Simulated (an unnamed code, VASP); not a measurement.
## Al30Ga in VASP and in the unnamed code

```
Al Ga
1.0
     8.10000    0.00000    0.00000
     0.00000    8.10000    0.00000
     0.00000    0.00000    8.10000
Al Ga
30 1
Direct
  0.50093 0.00000 0.99901
  0.75009 0.25058 0.99856
  0.75084 0.00000 0.24835
  0.99979 0.00000 0.99979
  0.25087 0.24966 0.00015
  0.50178 0.50000 0.99791
  0.75009 0.74942 0.99856
  0.50138 0.25164 0.24836
  0.75036 0.50000 0.25070
  0.75050 0.25241 0.50086
  0.75082 0.00000 0.75082
  0.99916 0.50000 0.99916
  0.25087 0.75034 0.00015
  0.00015 0.24966 0.25087
  0.25047 0.50000 0.25047
  0.50138 0.74836 0.24836
  0.99901 0.00000 0.50093
  0.24836 0.25164 0.50138
  0.50167 0.50000 0.50167
  0.75050 0.74759 0.50086
  0.24835 0.00000 0.75084
  0.50086 0.25241 0.75050
  0.74931 0.50000 0.74931
  0.00015 0.75034 0.25087
  0.99791 0.50000 0.50178
  0.24836 0.74836 0.50138
  0.99856 0.25058 0.75009
  0.25070 0.50000 0.75036
  0.50086 0.74759 0.75050
  0.99856 0.74942 0.75009
  0.49732 0.00000 0.49732
```

Alike in both runs: functional PBE; k mesh 2 × 2 × 2; occupations gaussian, width 0.1 eV; no spin polarisation.

The unnamed code relaxed the structure, and its values are those at the end. VASP's run is a single point on that final structure, the one shown.

```csv
,VASP,unnamed code
version,VASP 6.6.1,unnamed code
potentials or method,"VASP PAW PBE potentials, release 64 (Al, Ga_d)","scalar-relativistic, plane waves, PAW"
plane-wave cutoff (eV),520,420
valence electrons in the cell,103,103
```

|  | VASP | unnamed code | unnamed code less VASP |
| --- | --- | --- | --- |
| rms of the force components (eV/Å) | 0.013 | 0.010 | -0.0030 |

With one functional, cell and mesh, what is left measures potentials, basis and numerics.

The k mesh is coarse, so the values compare programs but aren't converged.

Run times:

|  | VASP | unnamed code |
| --- | --- | --- |
| wall time | not given | 14 s |
| run on | 1 core | 2 threads |
| processor | AMD EPYC 9R45 (Zen 5) | Arm Neoverse V1 |
| launch command | `mpirun -np 1 vasp_std > vasp.out` | `dft run input.yaml --threads 2 --pin off --max-ram 5120MiB --backend cpu --events-out ev --progress --plain --runs-dir out` |

Each time is that of a single run on a host shared with other jobs, which can slow it. The unnamed code's time covers its whole relaxation, of 2 steps. The unnamed code was a development build.
